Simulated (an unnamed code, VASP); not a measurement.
# LiMgBN2: VASP beside the unnamed code

POSCAR

```
LiMgBN2
1.0
   -1.9220753165      1.9220753165      4.5153765871
    1.9220753165     -1.9220753165      4.5153765871
    1.9220753165      1.9220753165     -4.5153765871
Li Mg B N
1 1 1 2
Direct
    0.2500000000      0.7500000000      0.5000000000
    0.7500000000      0.2500000000      0.5000000000
    0.5000000000      0.5000000000      0.0000000000
    0.6508939408      0.6508939408      0.0000000000
    0.3491060592      0.3491060592      0.0000000000
```

INCAR.step1

```
SYSTEM = LiMgBN2
PREC = Accurate
ENCUT = 520
ISMEAR = 0
SIGMA = 0.01
LREAL = .False.
LASPH = .True.
NELM = 100
NBANDS = 17
GGA = PE
ALGO = Normal
EDIFF = 1E-4
LWAVE = .True.
LCHARG = .False.
```

Contents of INCAR.step2:

```
SYSTEM = LiMgBN2
PREC = Accurate
ENCUT = 520
EDIFF = 1E-7
ISMEAR = 0
SIGMA = 0.01
LREAL = .False.
LASPH = .True.
NELM = 100
ALGO = Normal
ISIF = 2
LWAVE = .False.
LCHARG = .False.
METAGGA = R2SCAN
LMIXTAU = .True.
NBANDS = 17
ISTART = 1
```

The input KPOINTS:

```
regular mesh
0
Gamma
  8 8 8
  0 0 0
```

Input for the unnamed code:

```yaml
crystal:
  lattice:
    - [-1.9220753165, 1.9220753165, 4.5153765871]
    - [1.9220753165, -1.9220753165, 4.5153765871]
    - [1.9220753165, 1.9220753165, -4.5153765871]
  atoms:
    - { symbol: Li, position: [0.25, 0.75, 0.5] }
    - { symbol: Mg, position: [0.75, 0.25, 0.5] }
    - { symbol: B, position: [0.5, 0.5, 0.0] }
    - { symbol: "N", position: [0.6508939408, 0.6508939408, 0.0] }
    - { symbol: "N", position: [0.3491060592, 0.3491060592, 0.0] }
kpoints:
  mp_grid: { grid: [8, 8, 8] }
hamiltonian:
  xc: r2scan
scf:
  occupations: { method: fixed }
  n_extra_bands: 5
output:
  forces: true
  stress: true
  eigenvalues: true
```

Alike in both runs: task single point; functional r2SCAN; k mesh 8 × 8 × 8; no spin polarisation.

```csv
,VASP,unnamed code
version,VASP 6.6.1,unnamed code
potentials or method,"VASP PAW PBE potentials, release 64 (Li_sv, Mg, B, N)","plane waves, PAW"
plane-wave cutoff (eV),520,500
occupations,"gaussian, width 0.01 eV",fixed
valence electrons in the cell,18,26
```

The unnamed code gave:

| Property | Result |
| --- | --- |
| gap on the k mesh at the Fermi level (eV) | 2.81 |
| rms of the force components (eV/Å) | 0.345 |

What did VASP give for the same quantities?

gap on the k mesh at the Fermi level (eV): 2.82; rms of the force components (eV/Å): 0.339.

VASP's potentials were made for PBE, not for r2SCAN. Atom by atom the forces differ by 0.006 eV/Å (rms over components). VASP's potentials hold 18 valence electrons a cell and the unnamed code's 26, so a difference there can come from the potentials and not from the codes.

Noted on VASP's run: the cutoff is under 1.25 times that of the potentials, so the pressure is a little rough.

Cost of the runs:

- unnamed code: 9.8 s of wall time on 2 threads of an Arm Neoverse V2, started by `dft run input.yaml --threads 2 --pin off --max-ram 3686MiB --backend cpu --events-out ev --progress --plain --runs-dir out`.

Each run was timed once on a host shared with other jobs, which can slow it. A time includes anything else that the run computed. The unnamed code was a development build.
